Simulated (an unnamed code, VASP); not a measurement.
## Co: VASP and the unnamed code over several settings

```
CELL_PARAMETERS angstrom
2.47200 0.00000 0.00000
-1.23600 2.14081 0.00000
0.00000 0.00000 4.02114
ATOMIC_POSITIONS crystal
Co 0.66667 0.33333 0.75000
Co 0.33333 0.66667 0.25000
```

Single points on this cell with VASP 6.6.1 and the unnamed code. Each row is one pair of runs. Alike in all rows: VASP's potentials, cutoff: VASP PAW PBE potentials, release 64 (Co_sv), 690 eV; the unnamed code's potentials, cutoff: unnamed-code PAW, 420 eV.

```csv
level,spin,k mesh,smearing,"pressure (GPa), VASP","pressure (GPa), the unnamed code","net moment per atom (μB), VASP","net moment per atom (μB), the unnamed code"
PBE,"collinear, typed start",12 × 12 × 7,"gaussian, width 0.021 eV",3.4,4.7,1.61,1.61
PBE,"collinear, zero start",10 × 10 × 6,"fermi-dirac, width 0.05 eV",-8.3,-7.0,-,-
PBE,"collinear, typed start",10 × 10 × 6,"fermi-dirac, width 0.05 eV",-,-,3.00,3.00
PBEsol,"collinear, typed start",10 × 10 × 6,"fermi-dirac, width 0.05 eV",-,-,3.00,3.00
RPBE+D4,"collinear, typed start",12 × 12 × 7,"fermi-dirac, width 0.05 eV",-3.5,-1.5,1.62,1.62
PBE,"collinear, typed start",12 × 12 × 7,"gaussian, width 0.016 eV",3.4,4.7,1.61,1.61
PBE,"collinear, typed start",12 × 12 × 7,"gaussian, width 0.028 eV",3.3,4.7,1.61,1.61
PBE,"collinear, typed start",12 × 12 × 7,"gaussian, width 0.011 eV",3.4,4.7,1.61,1.61
```

Pressure (GPa): the two programs differ by at most 1.95; net moment per atom (μB): the two programs differ by at most 0.

Wall times: PBEsol single point in the unnamed code, 2 s on 2 threads. Between them, the runs used 1 to 2 threads of various AMD EPYC, Arm Neoverse and Intel Xeon processors. Each time covers all that its run computed. The hosts were shared, so the times are rough. The unnamed code was a development build.
